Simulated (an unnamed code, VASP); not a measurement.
**SnTe in VASP and in the unnamed code**

```xyz
2
Lattice="0.0000 2.8916 2.8916 2.8916 0.0000 2.8916 2.8916 2.8916 0.0000" Properties=species:S:1:pos:R:3 pbc="T T T"
Sn    0.0000    0.0000    0.0000
Te    2.8916    2.8916    2.8916
```

Alike in both runs: task relaxation of cell and atoms; functional LDA; k mesh 13 × 13 × 13; occupations fermi-dirac, width 0.08 eV; no spin polarisation.

```csv
,VASP,unnamed code
version,VASP 6.6.1,unnamed code
potentials or method,"VASP PAW LDA potentials, release 64 (Sn_d, Te)","PAW with the unnamed code's default frozen-core files, scalar-relativistic"
plane-wave cutoff (eV),600,420
valence electrons in the cell,20,30
```

The unnamed code gave:

```
relaxed volume (Å³/atom)                                                      : 30.30
relaxed length of the cell vector where the two differ most in proportion (Å) : 4.409
```

Task: Estimate VASP's values.

Result: Relaxed volume (Å³/atom): 30.37; relaxed length of the cell vector where the two differ most in proportion (Å): 4.412.

LDA's correlation is that of Perdew and Zunger in VASP and of Perdew and Wang (1992) in the unnamed code. VASP's potentials hold 20 valence electrons a cell and the unnamed code's 30, so a difference there can come from the potentials and not from the codes.

Spin-orbit coupling is off throughout. Noted on VASP's run: the volume moved by over 15 %.

Run times:

|  | VASP | unnamed code |
| --- | --- | --- |
| wall time | not given | 21 s |
| run on | 1 core | 1 thread |
| processor | Intel Xeon Platinum 8259CL (Skylake/Cascade Lake) | Arm Neoverse V2 |
| launch command | `mpirun -np 1 vasp_std > vasp.out` | `dft run input.yaml --threads 1 --pin off --max-ram 2048MiB --backend cpu --events-out ev --progress --plain --runs-dir out` |

Each run was timed once on a shared host, so it is rough. The unnamed code's time covers its whole relaxation, of 6 steps. The unnamed code was a development build. These times show the scale of the cost.
